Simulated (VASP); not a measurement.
Ba2IrO6F: single point with r2SCAN

Ba2IrO6F:

```
CELL_PARAMETERS angstrom
0.00000 3.96809 3.96809
3.96809 0.00000 3.96809
3.96809 3.96809 0.00000
ATOMIC_POSITIONS crystal
F 0.00000 0.00000 0.00000
Ir 0.50000 0.50000 0.50000
Ba 0.25000 0.25000 0.25000
Ba 0.75000 0.75000 0.75000
O 0.77000 0.23000 0.23000
O 0.23000 0.77000 0.23000
O 0.23000 0.77000 0.77000
O 0.77000 0.23000 0.77000
O 0.23000 0.23000 0.77000
O 0.77000 0.77000 0.23000
```

```json
{
  "Program": "VASP 6.6.1",
  "Task": "single point",
  "Functional": "r2SCAN",
  "Potentials or basis": "VASP PAW PBE potentials, release 64 (F, Ir, Ba_sv, O)",
  "Cutoff": "520 eV",
  "k mesh": "4 × 4 × 4",
  "Occupations": "fermi-dirac, width 0.1 eV",
  "Spin": "no spin polarisation",
  "Dipole correction": "no",
  "Further INCAR settings": "ALGO = Normal; EDIFF = 1e-06; NBANDS = 47"
}
```

- Pressure: 8.2 GPa
- Largest force: 5.362 eV/Å
- Band gap on the k mesh: zero (bands 36 and 37 overlap by 0.62 eV)

Forces in eV/Å, atoms in the order of the input:
```
F    0.000  0.000  0.000
Ir   0.000  0.000  0.000
Ba   0.000  0.000  0.000
Ba   0.000  0.000  0.000
O    5.362  0.000  0.000
O    0.000  5.362  0.000
O   -5.362  0.000  0.000
O    0.000 -5.362  0.000
O    0.000  0.000  5.362
O    0.000  0.000 -5.362
```

Levels at points of the mesh, in eV from the Fermi level:
```
           k point  band 33  band 34  band 35  band 36  band 37  band 38  band 39  band 40
(0.00, 0.00, 0.00)    -0.54    -0.45    -0.45    -0.45     0.74     0.74     0.74     3.33
(0.50, 0.00, 0.00)    -1.21    -0.97    -0.81    -0.81    -0.09     0.07     0.07     4.20
(0.50, 0.50, 0.00)    -0.80    -0.62     0.52     0.52     0.77     0.77     0.78     3.07
```

Run time: 4.4 min on 1 thread of AMD EPYC 7R13 Processor (Zen 3), with other jobs on the host, peak memory 0.27 GiB.

Caveat: the cell stands under pressure; the PAW data sets were made with another functional, which shifts forces and pressure a little; spin-orbit coupling is left out, which moves the levels of the heavy elements.
